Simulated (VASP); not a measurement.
Set up this calculation in VASP 6.6.1, as the native input.

```
Task                   : single point
Functional             : PBEsol
Potentials or basis    : VASP PAW PBE potentials, release 64 (Cs_sv, I)
Cutoff                 : 500 eV
k mesh                 : 6 × 6 × 6
Occupations            : gaussian, width 0.02 eV
Spin                   : no spin polarisation
Dipole correction      : no
Further INCAR settings : ALGO = Normal; EDIFF = 1e-06; NBANDS = 15
```

The structure of CsI lies in POSCAR:

```
CsI
1.0
    0.0000000000      3.7182641303      3.7182641303
    3.7182641303      0.0000000000      3.7182641303
    3.7182641303      3.7182641303      0.0000000000
Cs I
1 1
Direct
    0.0000000000      0.0000000000      0.0000000000
    0.5000000000      0.5000000000      0.5000000000
```

The input as run:

INCAR

```
SYSTEM = CsI
PREC = Accurate
ENCUT = 500
EDIFF = 1E-6
ISMEAR = 0
SIGMA = 0.02
LREAL = .FALSE.
LASPH = .TRUE.
NELM = 120
ALGO = Normal
ISIF = 2
LWAVE = .FALSE.
LCHARG = .FALSE.
GGA = PS
NBANDS = 15
GGA_COMPAT = .FALSE.
```

KPOINTS

```
regular mesh
0
G
  6 6 6
  0 0 0
```

Potentials or basis: VASP PAW PBE potentials, release 64 (Cs_sv, I).

Run with:

```console
$ cat potpaw_PBE.64/Cs_sv/POTCAR potpaw_PBE.64/I/POTCAR > POTCAR
$ mpirun -np 1 vasp_std > vasp.out
```

Results of the run:

```
Pressure               : 1.1 GPa
Band gap on the k mesh : 4.06 eV, direct
```

Caveat: the PAW data sets were made with another functional, which shifts forces and pressure a little; spin-orbit coupling is left out, which moves the levels of the heavy elements.

It took 15 s on 1 thread of Intel(R) Xeon(R) 6975P-C (Granite Rapids) (shared host), peak memory 0.23 GiB.
